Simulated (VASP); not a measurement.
Input of a VASP 6.6.1 run:

Contents of INCAR:

```
PREC     = Accurate       # precision mode
ENCUT    = 520            # plane-wave cutoff, eV
EDIFF    = 1E-7           # SCF threshold, eV
ISMEAR   = 0              # smearing method
SIGMA    = 0.1            # smearing width, eV
LREAL    = Auto         
LASPH    = True           # aspherical terms in the spheres
NELM     = 60             # most SCF steps
ALGO     = Normal         # electronic algorithm
ISIF     = 2              # what is computed and relaxed
LWAVE    = False          # write WAVECAR
LCHARG   = True           # write CHGCAR
LDIPOL   = True         
IDIPOL   = 3            
DIPOL    = 0.5 0.5 0.321
GGA      = PE             # functional
LELF     = True           # ELF
LVHAR    = True         
LVACPOTAV= True         
NBANDS   = 41             # bands
```

KPOINTS

```
Automatic mesh
0
Gamma
  5 4 1
```

POSCAR

```
Al16O
1.0
    5.7135165838      0.0000000000      0.0000000000
    0.0000000000      8.0801326416      0.0000000000
    0.0000000000      0.0000000000     19.7432786844
Al O
16 1
Direct
    0.2500000000      0.2500000000      0.2026005946
    0.2500000000      0.7500000000      0.2026005946
    0.7500000000      0.2500000000      0.2026005946
    0.7500000000      0.7500000000      0.2026005946
    0.0000000000      0.0000000000      0.2749482107
    0.0000000000      0.5000000000      0.2749482107
    0.5000000000      0.0000000000      0.2749482107
    0.5000000000      0.5000000000      0.2749482107
    0.2500000000      0.2500000000      0.3495466410
    0.2500000000      0.7500000000      0.3495466410
    0.7500000000      0.2500000000      0.3495466410
    0.7500000000      0.7500000000      0.3495466410
    0.0000000000      0.0000000000      0.4175232906
    0.0000000000      0.5000000000      0.4175232906
    0.5000000000      0.0000000000      0.4175232906
    0.5000000000      0.5000000000      0.4175232906
    0.1666666667      0.0625000000      0.4810884207
```

Potentials or basis: VASP PAW PBE potentials, release 64 (Al, O).

Run with:

```sh
$ cat potpaw_PBE.64/Al/POTCAR potpaw_PBE.64/O/POTCAR > POTCAR
$ mpirun -np 1 vasp_std > vasp.out
```

Q: Estimate the largest force.

A: 2.633 eV/Å.

Q: What does it give for the band gap on the k mesh?

A: Zero (bands 27 and 28 overlap by 0.66 eV).

Forces on the atoms (eV/Å):
```
Al   0.013  0.030  0.161
Al  -0.015 -0.057  0.188
Al   0.007 -0.021  0.271
Al   0.042 -0.045  0.297
Al  -0.113  0.087 -0.132
Al  -0.001  0.048 -0.263
Al   0.070  0.079 -0.193
Al   0.012  0.028 -0.239
Al  -0.004  0.167 -0.167
Al   0.040 -0.059 -0.115
Al  -0.072 -0.084 -0.035
Al  -0.001  0.055  0.065
Al  -1.711 -0.526 -0.911
Al   0.046 -0.022  0.033
Al  -0.908  0.347  0.956
Al  -0.038 -0.003  0.020
O    2.632 -0.024  0.064
```

Run time: the PBE single point behind this (17 atoms in its input) needed 23 min of wall time on one MPI rank of Intel Xeon 8259CL. The host was shared with other jobs, which can slow a run.
